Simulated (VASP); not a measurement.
# Sn (Imma) in VASP: single point with PBEsol

Aim: the single point of Sn with PBEsol.

Program: VASP 6.6.1. These are calculated values, not measurements. Logs are shortened: lines on timing, memory, paths and dates and some standing lists are left out, and cuts for length are marked.

## (1) The cell of the first run

The structure is orthorhombic, space group Imma (No. 74). The conventional cell has a = 4.589 Å, b = 4.670 Å, c = 6.489 Å, α = 90.00°, β = 90.00°, γ = 90.00°. Within 3.7 Å of Sn (site symmetry mm2) lie 4 Sn at 2.81 to 2.84 Å.

## (2) Single point, PBEsol

INCAR

```
SYSTEM = Sn
PREC     = Accurate       ! precision mode
ENCUT    = 500            ! plane-wave cutoff, eV
EDIFF    = 1E-6           ! SCF threshold, eV
ISMEAR   = 0              ! smearing method
SIGMA    = 0.1            ! smearing width, eV
LREAL    = .False.        ! projectors in reciprocal space
LASPH    = .True.         ! aspherical terms in the spheres
NELM     = 120            ! most SCF steps
ALGO     = Normal         ! electronic algorithm
ISIF     = 2              ! what is computed and relaxed
LWAVE    = .False.        ! write WAVECAR
LCHARG   = .False.        ! write CHGCAR
GGA      = PS             ! functional
NBANDS   = 21             ! bands
ISYM     = 0            
GGA_COMPAT= .False.
```

KPOINTS

```
regular mesh
0
Gamma
  8 6 15
  0 0 0
```

POSCAR

```
Sn
1.0
    4.5886584822      0.0000000000      0.0000000000
    0.0000000000      6.4893430587      0.0000000000
    2.2943292411     -3.2446715293      2.3351396300
Sn
2
Direct
    0.0000000000      0.0000000000      0.0000000000
    0.5000000000      0.7500000000      0.0000000000
```

Potentials or basis: VASP PAW PBE potentials, release 64 (Sn_d).

Started as:

```console
$ cat potpaw_PBE.64/Sn_d/POTCAR > POTCAR
$ mpirun -np 1 vasp_std > vasp.out
```

OUTCAR:

```text
SYSTEM = Sn
   PREC = Accurate
   ENCUT = 500
   EDIFF = 1E-6
   ISMEAR = 0
   LREAL = .False.
   LASPH = .True.
   NELM = 120
   ISIF = 2
   GGA = PS
   ISYM = 0

 ion  position               nearest neighbor table
   1  0.000  0.000  0.000-   2 2.81   2 2.81   2 2.84   2 2.84
   2  0.500  0.750  0.000-   1 2.81   1 2.81   1 2.84   1 2.84

IMPORTANT INFORMATION: All symmetrisations will be switched off!
NOSYMM: (Re-)initialisation of all symmetry stuff for point group C_1.

----------------------------------------------------------------------------------------

                                     Primitive cell

  volume of cell :      69.5343

  direct lattice vectors                    reciprocal lattice vectors
     4.588658482  0.000000000  0.000000000     0.217928618  0.000000000 -0.214119958
     0.000000000  6.489343059  0.000000000     0.000000000  0.154098803  0.214119958
     2.294329241 -3.244671529  2.335139630     0.000000000  0.000000000  0.428239916

  length of vectors
     4.588658482  6.489343059  4.609199181     0.305516348  0.263806364  0.428239916

  position of ions in fractional coordinates (direct lattice)
     0.000000000  0.000000000  0.000000000
     0.500000000  0.750000000  0.000000000

  ion indices of the primitive-cell ions
   primitive index   ion index
                 1           1
                 2           2

----------------------------------------------------------------------------------------

 KPOINTS: regular mesh

Automatic generation of k-mesh.
 Grid dimensions read from file:
 generate k-points for:    8    6   15

 Generating k-lattice:

  Cartesian coordinates                     Fractional coordinates (reciprocal lattice)
     0.027241077  0.000000000 -0.026764995     0.125000000  0.000000000  0.000000000
     0.000000000  0.025683134  0.035686660     0.000000000  0.166666667 -0.000000000
     0.000000000  0.000000000  0.028549328     0.000000000  0.000000000  0.066666667

  Length of vectors
     0.038189544  0.043967727  0.028549328

  Shift w.r.t. Gamma in fractional coordinates (k-lattice)
     0.000000000  0.000000000  0.000000000

 -----------------------------------------------------------------------------
|                                                                             |
|           W    W    AA    RRRRR   N    N  II  N    N   GGGG   !!!           |
|           W    W   A  A   R    R  NN   N  II  NN   N  G    G  !!!           |
|           W    W  A    A  R    R  N N  N  II  N N  N  G       !!!           |
|           W WW W  AAAAAA  RRRRR   N  N N  II  N  N N  G  GGG   !            |
|           WW  WW  A    A  R   R   N   NN  II  N   NN  G    G                |
|           W    W  A    A  R    R  N    N  II  N    N   GGGG   !!!           |
|                                                                             |
|     Your reciprocal lattice and k-lattice belong to different lattice       |
|     classes:                                                                |
|                                                                             |
|        The reciprocal lattice is face-centered orthorhombic,                |
|        whereas your k-lattice is triclinic.                                 |
|                                                                             |
|     Results are often still useful ...                                      |
|                                                                             |
 -----------------------------------------------------------------------------

 WARNING: IBZKPT: internal override: KBLOWUP is changed to .FALSE.
      ... skipping the blow-up phase ...

 Subroutine IBZKPT returns following result:
 ===========================================

 Found    362 irreducible k-points:

 Following reciprocal coordinates:
            Coordinates               Weight
  0.000000  0.000000  0.000000      1.000000
  0.125000  0.000000 -0.000000      2.000000
  0.250000  0.000000 -0.000000      2.000000
  0.375000  0.000000  0.000000      2.000000
  0.500000  0.000000 -0.000000      1.000000
  0.000000  0.166667 -0.000000      2.000000
[... 16 lines left out ...]
  0.125000  0.500000  0.000000      2.000000
  0.250000  0.500000 -0.000000      2.000000
 [... further k-points ...]
   k-points           NKPTS =    362   k-points in BZ     NKDIM =    362   number of bands    NBANDS=     21
   number of dos      NEDOS =    301   number of ions     NIONS =      2
   total plane-waves  NPLWV =  62208
   dimension x,y,z NGX =    36 NGY =   48 NGZ =   36
   dimension x,y,z NGXF=    72 NGYF=   96 NGZF=   72
   ions per type =               2
   NGX,Y,Z   is equivalent  to a cutoff of  13.04, 12.30, 12.98 a.u.
   NGXF,Y,Z  is equivalent  to a cutoff of  26.09, 24.59, 25.97 a.u.
 SYSTEM =  Sn
   PREC   = accura    normal or accurate (medium, high low for compatibility)
   ISTART =      0    job   : 0-new  1-cont  2-samecut
   ICHARG =      2    charge: 1-file 2-atom 10-const
   ISPIN  =      1    spin polarized calculation?
   LNONCOLLINEAR =      F non collinear calculations
   LSORBIT =      F    spin-orbit coupling
   LASPH  =      T    aspherical Exc in radial PAW
   ENCUT  =  500.0 eV  36.75 Ry    6.06 a.u.   8.37 11.83  8.40*2*pi/ulx,y,z
   NELM   =    120;   NELMIN=  2; NELMDL= -5     # of ELM steps
   EDIFF  = 0.1E-05   stopping-criterion for ELM
   LREAL  =      F    real-space projection
   EDIFFG = 0.1E-04   stopping-criterion for IOM
   NSW    =      0    number of steps for IOM
   IBRION =     -1    ionic relax: 0-MD 1-quasi-New 2-CG
   NFREE  =      0    steps in history (QN), initial steepest desc. (CG)
   ISIF   =      2    stress and relaxation
   ISYM   =      0    0-nonsym 1-usesym 2-fastsym
   POTIM  = 0.5000    time-step for ionic-motion
   TEBEG  =    0.0;   TEEND  =   0.0 temperature during run
   PSTRESS=    0.0 pullay stress
   NELECT =      28.0000    total number of electrons
   NUPDOWN=      -1.0000    fix difference up-down
   EMIN   =  10.00;   EMAX   =-10.00  energy-range for DOS
   EFERMI =   0.00;   METHOD = LEGACY
   ISMEAR =     0;   SIGMA  =   0.10  broadening in eV -4-tet -1-fermi 0-gaus
   EFERMI_NEDOS =   21; number of points for ismear=-14 and -15
   IALGO  =     38    algorithm
   IMIX   =      4    mixing-type and parameters
     AMIX     =   0.40;   BMIX     =  1.00
     AMIX_MAG =   1.60;   BMIX_MAG =  1.00
  volume/ion in A,a.u.               =      34.77       234.62
  Fermi-wavevector in a.u.,A,eV,Ry     =   1.208911  2.284511 19.884456  1.461466
  Thomas-Fermi vector in A             =   2.344505
   LORBIT       =      0    0 simple, 1 ext, 2 COOP (PROOUT), +10 PAW based schemes
   GGA     = PS    functional components
   LHFCALC =     F    Hartree Fock is set to
   AEXX    =    0.0000 exact exchange contribution
   IVDW    =     0    specifies the selected vdW correction
   LEPSILON=     F    determine dielectric tensor
   LRPA    =     F    only Hartree local field effects (RPA)
 non-spin polarized calculation
 Gauss-broadening in eV      SIGMA  =   0.10
  energy-cutoff  :      500.00
  volume of cell :       69.53
 maximum number of plane-waves:      1811
 NGX is ok and might be reduce to    36

 number of electron      27.9999999 magnetization

 Free energy of the ion-electron system (eV)
  ---------------------------------------------------
  ext. energy  EPLUGINS =         0.00000000
  ---------------------------------------------------
  free energy    TOTEN  =        -8.46067325 eV

  energy without entropy =       -8.46000695  energy(sigma->0) =       -8.46034010

 E-fermi :   5.3309     XC(G=0):  -8.9892

 val. band max:        5.2870931687   @ k =   0.0000   0.0000   0.0667
 cond. band min:       5.3647616934   @ k =   0.0000   0.0000   0.0000
 fundamental gap:      0.0776685247
 Fermi energy:         5.3309079076

 k-point     1 :       0.0000    0.0000    0.0000
  band No.  band energies     occupation
      1     -16.2744      2.00000
      2     -16.2626      2.00000
      3     -16.2448      2.00000
      4     -16.2027      2.00000
      5     -16.2024      2.00000
      6     -15.9195      2.00000
[... 13 lines left out ...]
     20      13.1660      0.00000
     21      13.3012      0.00000

 k-point     2 :       0.1250    0.0000   -0.0000
  band No.  band energies     occupation
      1     -16.2804      2.00000
      2     -16.2709      2.00000
      3     -16.2556      2.00000
      4     -16.1905      2.00000
      5     -16.1713      2.00000
      6     -15.9588      2.00000
[... 13 lines left out ...]
     20      11.3382      0.00000
     21      13.4315      0.00000

 k-point     3 :       0.2500    0.0000   -0.0000
  band No.  band energies     occupation
      1     -16.2907      2.00000
      2     -16.2891      2.00000
      3     -16.2600      2.00000
      4     -16.1568      2.00000
      5     -16.1093      2.00000
      6     -16.0309      2.00000
[... 13 lines left out ...]
     20      13.1089      0.00000
     21      13.9488      0.00000

 k-point     4 :       0.3750    0.0000    0.0000
  band No.  band energies     occupation
      1     -16.3053      2.00000
      2     -16.3049      2.00000
      3     -16.2335      2.00000
      4     -16.1093      2.00000
      5     -16.1068      2.00000
      6     -16.0370      2.00000
[... 13 lines left out ...]
     20      14.8207      0.00000
     21      14.9489      0.00000

 k-point     5 :       0.5000    0.0000   -0.0000
  band No.  band energies     occupation
      1     -16.3114      2.00000
      2     -16.3112      2.00000
      3     -16.1806      2.00000
      4     -16.1804      2.00000
      5     -16.0484      2.00000
      6     -16.0484      2.00000
[... 13 lines left out ...]
     20      14.4096      0.00000
     21      15.6192      0.00000
[... 382 lines left out ...]
     20      13.7701      0.00000
     21      14.1648      0.00000

 k-point    22 :       0.0000    0.5000    0.0000
  band No.  band energies     occupation
      1     -16.3049      2.00000
      2     -16.2929      2.00000
      3     -16.2270      2.00000
      4     -16.1504      2.00000
      5     -16.1447      2.00000
      6     -15.9599      2.00000
[... 13 lines left out ...]
     20      13.8984      0.00000
     21      13.9770      0.00000

 k-point    23 :       0.1250    0.5000    0.0000
  band No.  band energies     occupation
      1     -16.3141      2.00000
      2     -16.2989      2.00000
      3     -16.2106      2.00000
      4     -16.1445      2.00000
      5     -16.1309      2.00000
      6     -15.9795      2.00000
[... 13 lines left out ...]
     20      12.6059      0.00000
     21      13.8479      0.00000

 k-point    24 :       0.2500    0.5000   -0.0000
  band No.  band energies     occupation
      1     -16.3205      2.00000
      2     -16.3033      2.00000
      3     -16.1976      2.00000
      4     -16.1411      2.00000
      5     -16.1070      2.00000
      6     -16.0056      2.00000
[... 13 lines left out ...]
     20      12.8496      0.00000
     21      14.5713      0.00000

 [... further k-points ...]
[... 5 lines left out ...]
  --------------------------------------------------------------------------------------
  -------------------------------------------------------------------------------------
  Total        0.4376456      0.1498500     -0.3453683     -0.0103551     -0.0036724     -0.0001818
  in kB       10.0840233      3.4527736     -7.9578136     -0.2385964     -0.0846169     -0.0041895
  external PRESSURE =       1.8596611 kB  Pullay stress =       0.0000000 kB

 VOLUME and BASIS-vectors are now :
 -----------------------------------------------------------------------------
  energy-cutoff  :      500.00
  volume of cell :       69.53
      direct lattice vectors                 reciprocal lattice vectors
     4.588658482  0.000000000  0.000000000     0.217928618  0.000000000 -0.214119958
     0.000000000  6.489343059  0.000000000     0.000000000  0.154098803  0.214119958
     2.294329241 -3.244671529  2.335139630     0.000000000  0.000000000  0.428239916

 POSITION                                       TOTAL-FORCE (eV/Angst)
 -----------------------------------------------------------------------------------
      0.00000      0.00000      0.00000         0.005445      0.143340     -0.004797
      2.29433      4.86701      0.00000        -0.005445     -0.143340      0.004797
 -----------------------------------------------------------------------------------
    total drift:                               -0.000014      0.000003      0.000002

  FREE ENERGIE OF THE ION-ELECTRON SYSTEM (eV)
  ---------------------------------------------------
  free  energy   TOTEN  =        -8.4606732525 eV

  energy  without entropy=       -8.4600069489  energy(sigma->0) =       -8.46034010
```

It took 10 min on 1 thread of Oxide Virtual Turin-like, shared host; peak memory 0.5 GiB.

What came out:

```yaml
Free_energy: -8.4607 eV
Pressure: 0.2 GPa
Largest_force: 0.144 eV/Å
Band_gap_on_the_k_mesh: zero (bands 14 and 15 overlap by 0.23 eV)
```

Forces in eV/Å, atoms in the order of the input:
```
Sn   0.005  0.143 -0.005
Sn  -0.005 -0.143  0.005
```

Levels at points of the mesh, in eV from the Fermi level:
```tsv
k point	band 11	band 12	band 13	band 14	band 15	band 16	band 17	band 18
(0.00, 0.00, 0.00)	-10.54	-0.85	0.03	0.05	0.10	2.03	2.10	2.24
(0.50, 0.00, 0.00)	-7.51	-7.51	-2.42	-2.42	0.77	0.77	7.55	7.55
(0.00, 0.50, 0.00)	-9.00	-6.25	-1.12	-1.05	-0.07	3.16	3.24	5.54
(0.50, 0.50, 0.00)	-8.90	-6.31	-1.18	-1.13	-0.18	3.08	3.24	5.49
```

Caveat: the PAW data sets were made with another functional, which shifts forces and pressure a little; spin-orbit coupling is left out, which moves the levels of the heavy elements.

The gap in the log of VASP goes by the Fermi energy; the results here count the filled bands.